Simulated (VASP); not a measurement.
PbS:

```
Pb S
1.0
     2.07995   -5.99130    0.00000
     2.07995    5.99130    0.00000
     0.00000    0.00000    4.27932
Pb S
2 2
Direct
  0.86944 0.13056 0.75000
  0.13056 0.86944 0.25000
  0.64520 0.35480 0.75000
  0.35480 0.64520 0.25000
```

Program: VASP 6.6.1. Alike in all runs: task single point; no spin polarisation; cell as given; k mesh 6 × 6 × 4; cutoff (eV) 520; smearing methfessel-paxton 0.1 eV.

Q: Order these runs on this cell by their pressure, lowest first.
A. level BLYP; potentials or basis VASP PAW PBE potentials, release 64 (Pb_d, S)
B. level r2SCAN; potentials or basis VASP PAW PBE potentials, release 64 (Pb_d, S)
C. level LDA; potentials or basis VASP PAW LDA potentials, release 64 (Pb_d, S)

A: C (-3.5 GPa), B (-0.1 GPa), A (4.7 GPa).

Caveats: the PAW data sets were made with another functional, which shifts forces and pressure a little (at least some runs); the cell stands under tension (at least some runs); the cell stands under pressure (at least some runs).

Wall times with 4 atoms in the input: LDA single point, 59 s; BLYP single point, 84 s; r2SCAN single point, 4.4 min. They ran on one MPI rank of Intel Xeon Platinum 8488C (Sapphire Rapids). Each time covers all that its run computed. The hosts were shared with other jobs, which can slow a run.
